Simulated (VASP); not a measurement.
Set up this calculation in VASP 6.6.1, as the native input.

```yaml
Task: single point
Functional: PBEsol
Potentials_or_basis: VASP PAW PBE potentials, release 64 (Al, Cu)
Cutoff: 520 eV
k_mesh: 14 × 14 × 14
Occupations: gaussian, width 0.1 eV
Spin: no spin polarisation
Dipole_correction: no
Further_INCAR_settings: ALGO = Fast; EDIFF = 1e-07; NBANDS = 26
```

The structure of AlCu3 lies in POSCAR:

```
AlCu3
1.0
    3.6318704122      0.0000000000      0.0000000000
    0.0000000000      3.6318704122      0.0000000000
    0.4358244495      0.0000000000      3.6318704122
Al Cu
1 3
Direct
    0.0000000000      0.0000000000      0.0000000000
    0.5000000000      0.5000000000      0.0000000000
    0.5000000000      0.0000000000      0.5000000000
    0.0000000000      0.5000000000      0.5000000000
```

This cell differs from its parent crystal: shear of c along a, cell held: +12.0 %.

The input as run:

INCAR

```
ALGO = Fast ; EDIFF = 1E-7
ENCUT = 520 ; GGA = PS
ISIF = 2 ; ISMEAR = 0
LASPH = T ; LCHARG = F
LREAL = F ; LWAVE = F
NBANDS = 26 ; NELM = 60
PREC = Accurate ; SIGMA = 0.1
```

KPOINTS

```
k-points
0
Gamma
  14 14 14
```

Potentials or basis: VASP PAW PBE potentials, release 64 (Al, Cu).

The run is started by

```console
$ cat potpaw_PBE.64/Al/POTCAR potpaw_PBE.64/Cu/POTCAR > POTCAR
$ mpirun -np 1 vasp_std > vasp.out
```

Results of the run:

```yaml
Pressure: 2.5 GPa
Band_gap_on_the_k_mesh: zero (bands 18 and 19 overlap by 4.99 eV)
```

Caveat: the cell differs from its parent crystal (shear of c along a, cell held: +12.0 %); the stress differs along the axes, from -0 to 5 GPa; the PAW data sets were made with another functional, which shifts forces and pressure a little.

Run time: 10 min on 1 thread of Intel(R) Xeon(R) 6975P-C (Granite Rapids), with other jobs on the host, peak memory 0.81 GiB.
